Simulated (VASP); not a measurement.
A run of VASP 6.6.1:

The input INCAR:

```
PREC = Accurate ; ENCUT = 520
EDIFF = 1E-6 ; ISMEAR = 1
SIGMA = 0.15 ; LREAL = F
LASPH = T ; NELM = 100
ALGO = Normal ; ISIF = 2
LWAVE = F ; LCHARG = F
NBANDS = 37
```

The input KPOINTS:

```
regular mesh
0
Gamma
  3 4 3
```

POSCAR

```
LiIrClF5
1.0
    2.6452650000      4.6999110000      0.0230110000
   -2.7200820000      4.7431060000      0.0217680000
   -2.6940280000      1.6186300000      4.8296860000
Li Ir F Cl
1 1 5 1
Direct
    0.4250134703      0.0579519924      0.3977141611
    0.0085896084      0.9770090316      0.0222028538
    0.2362093039      0.1138976226      0.7682081742
    0.6754393946      0.4463900042      0.7876320420
    0.7786751333      0.8241194643      0.2400444820
    0.3703625803      0.5284549592      0.2923088953
    0.0858512150      0.1891435512      0.1879045969
    0.9010989704      0.8581266829      0.7505169301
```

Potentials or basis: VASP PAW LDA potentials, release 64 (Li_sv, Ir, F, Cl).

Command:

```sh
$ cat potpaw_LDA.64/Li_sv/POTCAR potpaw_LDA.64/Ir/POTCAR potpaw_LDA.64/F/POTCAR potpaw_LDA.64/Cl/POTCAR > POTCAR
$ mpirun -np 1 vasp_std > vasp.out
```

Hardware: 1 thread of Intel(R) Xeon(R) 6975P-C (Granite Rapids) (shared host).

Q: How long does it take, and how much memory?

A: It took 80 s on 1 thread of Intel(R) Xeon(R) 6975P-C (Granite Rapids) (shared host), peak memory 0.27 GiB. Counts: scf iterations 19, k points 19.
